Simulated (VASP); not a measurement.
PrScO: relaxation of shape and atoms at fixed volume with PBE

Crystal: PrScO.

```
CELL_PARAMETERS angstrom
3.75554 0.00000 0.00000
0.00000 3.75554 0.00000
0.00000 0.00000 4.26389
ATOMIC_POSITIONS crystal
Pr 0.00000 0.00000 0.50000
Sc 0.50000 0.50000 0.00000
O 0.50000 0.50000 0.50000
```

| Item | Value |
| --- | --- |
| Program | VASP 6.6.1 |
| Task | relaxation of shape and atoms at fixed volume |
| Functional | PBE |
| Potentials or basis | VASP PAW PBE potentials, release 64 (Pr_3, Sc_sv, O), 4f in core |
| Cutoff | 600 eV |
| k mesh | 10 × 10 × 8 |
| Occupations | gaussian, width 0.1 eV |
| Spin | no spin polarisation |
| Dipole correction | no |
| Further INCAR settings | ALGO = Normal; EDIFF = 1e-07; IBRION = 2; EDIFFG = -0.01; NSW = 50; ISIF = 4 |

| Property | Result |
| --- | --- |
| Energy gained by relaxing | 0.0 meV/atom |
| Ionic steps | 2 |
| Pressure after relaxing | -2.3 GPa |
| Band gap on the k mesh | zero (bands 14 and 15 overlap by 1.32 eV) |

The path:
```tsv
step	energy change (eV)	largest force (eV/Å)	pressure (GPa)	volume (Å³)
1	0.0000	0.0000	-2.37	60.14
2	-0.0001	0.0000	-2.30	60.14
```

Final structure:
```
Pr Sc O
1.0
     3.75866    0.00000    0.00000
     0.00000    3.75866    0.00000
     0.00000    0.00000    4.25682
Pr Sc O
1 1 1
Direct
  0.00000 0.00000 0.50000
  0.50000 0.50000 0.00000
  0.50000 0.50000 0.50000
```

Levels at points of the mesh, in eV from the Fermi level:
| k point | band 12 | band 13 | band 14 | band 15 | band 16 | band 17 |
| --- | --- | --- | --- | --- | --- | --- |
| (0.00, 0.00, 0.00) | -4.30 | -3.50 | -1.71 | 1.00 | 1.00 | 1.76 |
| (0.50, 0.00, 0.00) | -4.66 | -1.14 | -0.49 | 1.08 | 1.66 | 1.92 |
| (0.50, 0.50, 0.00) | -4.36 | -1.40 | -0.75 | -0.75 | 2.25 | 2.78 |
| (0.00, 0.00, 0.50) | -4.60 | -1.54 | -0.51 | 0.27 | 1.55 | 2.02 |
| (0.50, 0.00, 0.50) | -5.70 | -1.79 | 0.43 | 1.09 | 1.69 | 2.80 |
| (0.50, 0.50, 0.50) | -4.67 | -0.98 | -0.98 | 0.47 | 2.44 | 2.44 |

It took 2.9 min on 1 thread of Intel(R) Xeon(R) Platinum 8259CL CPU @ 2.50GHz (Skylake/Cascade Lake), with other jobs on the host, peak memory 0.31 GiB.

Caveat: spin-orbit coupling is left out, which moves the levels of the heavy elements; the 4f electrons are frozen in the core, so they carry no moment and show no levels; the run has no spin polarisation. Spin polarisation is off, so any magnetic state and its effect on volume and gap are missing.
